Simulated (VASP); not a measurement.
# Sc (Im-3m) in VASP: single point with PBEsol

Aim: the single point of Sc with PBEsol.

All numbers are computed with VASP 6.6.1; they aren't measurements. Logs are shortened: lines on timing, memory, paths and dates and some standing lists are left out, and cuts for length are marked.

## 1. The cell of the first run

Symmetry: Im-3m, No. 229, cubic system. Conventional cell: a = 3.521 Å, b = 3.521 Å, c = 3.521 Å, α = 90.00°, β = 90.00°, γ = 90.00°. Within 4.0 Å of Sc (site symmetry m-3m) lie 14 Sc at 3.05 to 3.52 Å.

This isn't the form of Sc at room conditions, which is hcp.

## 2. Single point, PBEsol

Contents of INCAR:

```
SYSTEM = Sc
  PREC = Accurate
  ENCUT = 500
  EDIFF = 1E-6
  ISMEAR = -1
  SIGMA = 0.1
  LREAL = .False.
  LASPH = .True.
  NELM = 120
  ALGO = Normal
  ISIF = 2
  LWAVE = .False.
  LCHARG = .False.
  GGA = PS
  NBANDS = 12
  GGA_COMPAT = .False.
```

Contents of KPOINTS:

```
Automatic mesh
0
Gamma
  15 15 15
  0 0 0
```

Contents of POSCAR:

```
Sc
1.0
   -1.7603025073      1.7603025073      1.7603025073
    1.7603025073     -1.7603025073      1.7603025073
    1.7603025073      1.7603025073     -1.7603025073
Sc
1
Direct
    0.0000000000      0.0000000000      0.0000000000
```

Potentials or basis: VASP PAW PBE potentials, release 64 (Sc_sv).

Command:

```bash
> cat potpaw_PBE.64/Sc_sv/POTCAR > POTCAR
> mpirun -np 1 vasp_std > vasp.out
```

OUTCAR:

```text
SYSTEM = Sc
   PREC = Accurate
   ENCUT = 500
   EDIFF = 1E-6
   ISMEAR = -1
   LREAL = .False.
   LASPH = .True.
   NELM = 120
   ISIF = 2
   GGA = PS

 ion  position               nearest neighbor table
   1  0.000  0.000  0.000-

  LATTYP: Found a body centered cubic cell.
 ALAT       =     3.5206050146

  Lattice vectors:

 A1 = (  -1.7603025073,   1.7603025073,   1.7603025073)
 A2 = (   1.7603025073,  -1.7603025073,   1.7603025073)
 A3 = (   1.7603025073,   1.7603025073,  -1.7603025073)

Analysis of symmetry for initial positions (statically):
=====================================================================
 Subroutine PRICEL returns:
 Original cell was already a primitive cell.

 Routine SETGRP: Setting up the symmetry group for a
 body centered cubic supercell.

 Subroutine GETGRP returns: Found 48 space group operations
 (whereof 48 operations were pure point group operations)
 out of a pool of 48 trial point group operations.

The static configuration has the point symmetry O_h .

Analysis of symmetry for dynamics (positions and initial velocities):
=====================================================================
 Subroutine PRICEL returns:
 Original cell was already a primitive cell.

 Routine SETGRP: Setting up the symmetry group for a
 body centered cubic supercell.

 Subroutine GETGRP returns: Found 48 space group operations
 (whereof 48 operations were pure point group operations)
 out of a pool of 48 trial point group operations.

The dynamic configuration has the point symmetry O_h .

 Subroutine INISYM returns: Found 48 space group operations
 (whereof 48 operations are pure point group operations),
 and found     1 'primitive' translations

----------------------------------------------------------------------------------------

                                     Primitive cell

  volume of cell :      21.8184

  direct lattice vectors                    reciprocal lattice vectors
    -1.760302507  1.760302507  1.760302507     0.000000000  0.284042088  0.284042088
     1.760302507 -1.760302507  1.760302507     0.284042088  0.000000000  0.284042088
     1.760302507  1.760302507 -1.760302507     0.284042088  0.284042088  0.000000000

  length of vectors
     3.048933379  3.048933379  3.048933379     0.401696173  0.401696173  0.401696173

  position of ions in fractional coordinates (direct lattice)
     0.000000000  0.000000000  0.000000000

  ion indices of the primitive-cell ions
   primitive index   ion index
                 1           1

----------------------------------------------------------------------------------------

 KPOINTS: Automatic mesh

Automatic generation of k-mesh.
 Grid dimensions read from file:
 generate k-points for:   15   15   15

 Generating k-lattice:

  Cartesian coordinates                     Fractional coordinates (reciprocal lattice)
     0.000000000  0.018936139  0.018936139     0.066666667  0.000000000  0.000000000
     0.018936139  0.000000000  0.018936139     0.000000000  0.066666667  0.000000000
     0.018936139  0.018936139  0.000000000     0.000000000  0.000000000  0.066666667

  Length of vectors
     0.026779745  0.026779745  0.026779745

  Shift w.r.t. Gamma in fractional coordinates (k-lattice)
     0.000000000  0.000000000  0.000000000

 Subroutine IBZKPT returns following result:
 ===========================================

 Found    120 irreducible k-points:

 Following reciprocal coordinates:
            Coordinates               Weight
  0.000000  0.000000  0.000000      1.000000
  0.066667  0.000000  0.000000     12.000000
  0.133333  0.000000  0.000000     12.000000
  0.200000  0.000000  0.000000     12.000000
  0.266667  0.000000  0.000000     12.000000
  0.333333  0.000000  0.000000     12.000000
[... 16 lines left out ...]
  0.333333  0.200000  0.000000     48.000000
  0.400000  0.200000  0.000000     24.000000
 [... further k-points ...]
   k-points           NKPTS =    120   k-points in BZ     NKDIM =    120   number of bands    NBANDS=     12
   number of dos      NEDOS =    301   number of ions     NIONS =      1
   total plane-waves  NPLWV =  13824
   dimension x,y,z NGX =    24 NGY =   24 NGZ =   24
   dimension x,y,z NGXF=    48 NGYF=   48 NGZF=   48
   ions per type =               1
   NGX,Y,Z   is equivalent  to a cutoff of  13.09, 13.09, 13.09 a.u.
   NGXF,Y,Z  is equivalent  to a cutoff of  26.17, 26.17, 26.17 a.u.
 SYSTEM =  Sc
   PREC   = accura    normal or accurate (medium, high low for compatibility)
   ISTART =      0    job   : 0-new  1-cont  2-samecut
   ICHARG =      2    charge: 1-file 2-atom 10-const
   ISPIN  =      1    spin polarized calculation?
   LNONCOLLINEAR =      F non collinear calculations
   LSORBIT =      F    spin-orbit coupling
   LASPH  =      T    aspherical Exc in radial PAW
   ENCUT  =  500.0 eV  36.75 Ry    6.06 a.u.   5.56  5.56  5.56*2*pi/ulx,y,z
   NELM   =    120;   NELMIN=  2; NELMDL= -5     # of ELM steps
   EDIFF  = 0.1E-05   stopping-criterion for ELM
   LREAL  =      F    real-space projection
[... 7 lines left out ...]
   TEBEG  =    0.0;   TEEND  =   0.0 temperature during run
   PSTRESS=    0.0 pullay stress
   NELECT =      11.0000    total number of electrons
   NUPDOWN=      -1.0000    fix difference up-down
   EMIN   =  10.00;   EMAX   =-10.00  energy-range for DOS
   EFERMI =   0.00;   METHOD = LEGACY
   ISMEAR =    -1;   SIGMA  =   0.10  broadening in eV -4-tet -1-fermi 0-gaus
   EFERMI_NEDOS =   21; number of points for ismear=-14 and -15
   IALGO  =     38    algorithm
   IMIX   =      4    mixing-type and parameters
     AMIX     =   0.40;   BMIX     =  1.00
     AMIX_MAG =   1.60;   BMIX_MAG =  1.00
  volume/ion in A,a.u.               =      21.82       147.24
  Fermi-wavevector in a.u.,A,eV,Ry     =   1.302962  2.462241 23.098747  1.697710
  Thomas-Fermi vector in A             =   2.433996
   LORBIT       =      0    0 simple, 1 ext, 2 COOP (PROOUT), +10 PAW based schemes
   GGA     = PS    functional components
   LHFCALC =     F    Hartree Fock is set to
   AEXX    =    0.0000 exact exchange contribution
   IVDW    =     0    specifies the selected vdW correction
   LEPSILON=     F    determine dielectric tensor
   LRPA    =     F    only Hartree local field effects (RPA)
 non-spin polarized calculation
  energy-cutoff  :      500.00
  volume of cell :       21.82
 maximum number of plane-waves:       570
   NGX = 11   NGY = 11   NGZ = 11

 number of electron      10.9999999 magnetization

 Free energy of the ion-electron system (eV)
  ---------------------------------------------------
  ext. energy  EPLUGINS =         0.00000000
  ---------------------------------------------------
  free energy    TOTEN  =        -6.49657833 eV

  energy without entropy =       -6.42289550  energy(sigma->0) =       -6.45973692

 E-fermi :   4.4415     XC(G=0): -10.5021

 val. band max:        4.4292474854   @ k =   0.2000   0.2000   0.1333
 cond. band min:       4.4416161786   @ k =   0.3333   0.2000   0.1333
 fundamental gap:      0.0123686932
 Fermi energy:         4.4414592891

 k-point     1 :       0.0000    0.0000    0.0000
  band No.  band energies     occupation
      1     -44.6092      2.00000
      2     -23.0150      2.00000
      3     -23.0150      2.00000
      4     -23.0150      2.00000
      5      -1.0292      2.00000
      6       6.0465      0.00000
      7       6.0465      0.00000
      8       6.0465      0.00000
      9       7.7131      0.00000
     10       7.7131      0.00000
     11      19.3643      0.00000
     12      19.3643      0.00000

 k-point     2 :       0.0667    0.0000    0.0000
  band No.  band energies     occupation
      1     -44.6045      2.00000
      2     -23.0424      2.00000
      3     -23.0233      2.00000
      4     -23.0152      2.00000
      5      -0.8953      2.00000
      6       5.9753      0.00000
      7       6.0200      0.00000
      8       6.1503      0.00000
      9       7.6267      0.00000
     10       7.7166      0.00000
     11      19.2399      0.00000
     12      19.3686      0.00000

 k-point     3 :       0.1333    0.0000    0.0000
  band No.  band energies     occupation
      1     -44.5914      2.00000
      2     -23.1189      2.00000
      3     -23.0468      2.00000
      4     -23.0157      2.00000
      5      -0.5064      2.00000
      6       5.7813      0.00000
      7       5.8979      0.00000
      8       6.4542      0.00000
      9       7.4619      0.00000
     10       7.7319      0.00000
     11      18.7387      0.00000
     12      19.2162      0.00000

 k-point     4 :       0.2000    0.0000    0.0000
  band No.  band energies     occupation
      1     -44.5719      2.00000
      2     -23.2298      2.00000
      3     -23.0810      2.00000
      4     -23.0165      2.00000
      5       0.0980      2.00000
      6       5.5128      0.00004
      7       5.6197      0.00002
      8       6.9348      0.00000
      9       7.3941      0.00000
     10       7.7696      0.00000
     11      17.6959      0.00000
     12      18.6331      0.00000

 k-point     5 :       0.2667    0.0000    0.0000
  band No.  band energies     occupation
      1     -44.5494      2.00000
      2     -23.3547      2.00000
      3     -23.1201      2.00000
      4     -23.0174      2.00000
      5       0.8426      2.00000
      6       5.2262      0.00078
      7       5.2633      0.00054
      8       7.4632      0.00000
      9       7.5481      0.00000
     10       7.8367      0.00000
     11      16.2547      0.00000
     12      17.7544      0.00000

 k-point     6 :       0.3333    0.0000    0.0000
  band No.  band energies     occupation
      1     -44.5278      2.00000
      2     -23.4719      2.00000
      3     -23.1571      2.00000
      4     -23.0182      2.00000
      5       1.5964      2.00000
      6       4.9705      0.01003
      7       5.0083      0.00689
      8       7.5862      0.00000
      9       7.9278      0.00000
     10       8.2199      0.00000
     11      14.7391      0.00000
     12      16.8877      0.00000

 k-point     7 :       0.4000    0.0000    0.0000
  band No.  band energies     occupation
      1     -44.5109      2.00000
      2     -23.5619      2.00000
      3     -23.1858      2.00000
      4     -23.0190      2.00000
      5       2.1657      2.00000
      6       4.7813      0.06466
      7       5.0000      0.00748
      8       7.6770      0.00000
      9       8.0203      0.00000
     10       8.8308      0.00000
     11      13.4490      0.00000
     12      16.2203      0.00000

 k-point     8 :       0.4667    0.0000    0.0000
  band No.  band energies     occupation
      1     -44.5016      2.00000
      2     -23.6107      2.00000
      3     -23.2015      2.00000
      4     -23.0193      2.00000
      5       2.4263      2.00000
      6       4.6814      0.16639
      7       5.1599      0.00151
      8       7.6993      0.00000
      9       8.0803      0.00000
     10       9.2119      0.00000
     11      12.6807      0.00000
     12      15.8589      0.00000
[... 166 lines left out ...]
 k-point    20 :       0.4000    0.1333    0.0000
  band No.  band energies     occupation
      1     -44.4972      2.00000
      2     -23.5778      2.00000
      3     -23.2352      2.00000
      4     -23.0532      2.00000
      5       2.7708      2.00000
      6       4.6509      0.21919
      7       4.8485      0.03356
      8       7.6204      0.00000
      9       8.1934      0.00000
     10       9.6509      0.00000
     11      12.5744      0.00000
     12      15.4397      0.00000

 k-point    21 :       0.2000    0.2000    0.0000
  band No.  band energies     occupation
      1     -44.5226      2.00000
      2     -23.4499      2.00000
      3     -23.1754      2.00000
      4     -23.0619      2.00000
      5       1.8952      2.00000
      6       4.6860      0.15957
      7       5.0314      0.00547
      8       7.3323      0.00000
      9       8.0778      0.00000
     10       8.5849      0.00000
     11      15.4712      0.00000
     12      15.7706      0.00000

 k-point    22 :       0.2667    0.2000    0.0000
  band No.  band energies     occupation
      1     -44.5067      2.00000
      2     -23.5020      2.00000
      3     -23.2297      2.00000
      4     -23.0699      2.00000
      5       2.5909      2.00000
      6       4.4427      0.99371
      7       4.8850      0.02342
      8       7.4712      0.00000
      9       8.1129      0.00000
     10       9.3150      0.00000
     11      14.0684      0.00000
     12      15.0508      0.00000

 k-point    23 :       0.3333    0.2000    0.0000
  band No.  band energies     occupation
      1     -44.4958      2.00000
      2     -23.5323      2.00000
      3     -23.2727      2.00000
      4     -23.0737      2.00000
      5       3.0533      2.00000
      6       4.4184      1.11474
      7       4.7459      0.09089
      8       7.6041      0.00000
      9       8.1486      0.00000
     10       9.9772      0.00000
     11      12.8633      0.00000
     12      14.5491      0.00000

 k-point    24 :       0.4000    0.2000    0.0000
  band No.  band energies     occupation
      1     -44.4920      2.00000
      2     -23.5419      2.00000
      3     -23.2890      2.00000
      4     -23.0749      2.00000
      5       3.1864      1.99999
      6       4.5676      0.44146
      7       4.5933      0.35931
      8       7.6457      0.00000
      9       8.1865      0.00000
     10      10.3035      0.00000
     11      12.3318      0.00000
     12      14.3503      0.00000

 [... further k-points ...]

------------------------ aborting loop because EDIFF is reached ----------------------------------------

  FORCE on cell =-STRESS in cart. coord.  units (eV):
  Direction    XX          YY          ZZ          XY          YZ          ZX
  --------------------------------------------------------------------------------------
  -------------------------------------------------------------------------------------
  Total        0.8050217      0.8050217      0.8050217      0.0000000     -0.0000000      0.0000000
  in kB       59.1148064     59.1148064     59.1148064      0.0000000     -0.0000000      0.0000000
  external PRESSURE =      59.1148064 kB  Pullay stress =       0.0000000 kB

 VOLUME and BASIS-vectors are now :
 -----------------------------------------------------------------------------
  energy-cutoff  :      500.00
  volume of cell :       21.82
      direct lattice vectors                 reciprocal lattice vectors
    -1.760302507  1.760302507  1.760302507     0.000000000  0.284042088  0.284042088
     1.760302507 -1.760302507  1.760302507     0.284042088  0.000000000  0.284042088
     1.760302507  1.760302507 -1.760302507     0.284042088  0.284042088  0.000000000

 POSITION                                       TOTAL-FORCE (eV/Angst)
 -----------------------------------------------------------------------------------
      0.00000      0.00000      0.00000         0.000000     -0.000000      0.000000
 -----------------------------------------------------------------------------------
    total drift:                                0.000000      0.000000      0.000000

  FREE ENERGIE OF THE ION-ELECTRON SYSTEM (eV)
  ---------------------------------------------------
  free  energy   TOTEN  =        -6.4965783311 eV

  energy  without entropy=       -6.4228955043  energy(sigma->0) =       -6.45973692
```

Run time: 20 s. Hardware: 1 thread of Intel Xeon 8481C, shared host; peak memory 0.15 GiB.

What came out:

```
Free energy            : -6.4966 eV
Pressure               : 5.9 GPa
Band gap on the k mesh : zero (an odd number of electrons rules out a gap without spin polarisation)
```

Caveat: the cell stands under pressure; the PAW data sets were made with another functional, which shifts forces and pressure a little.
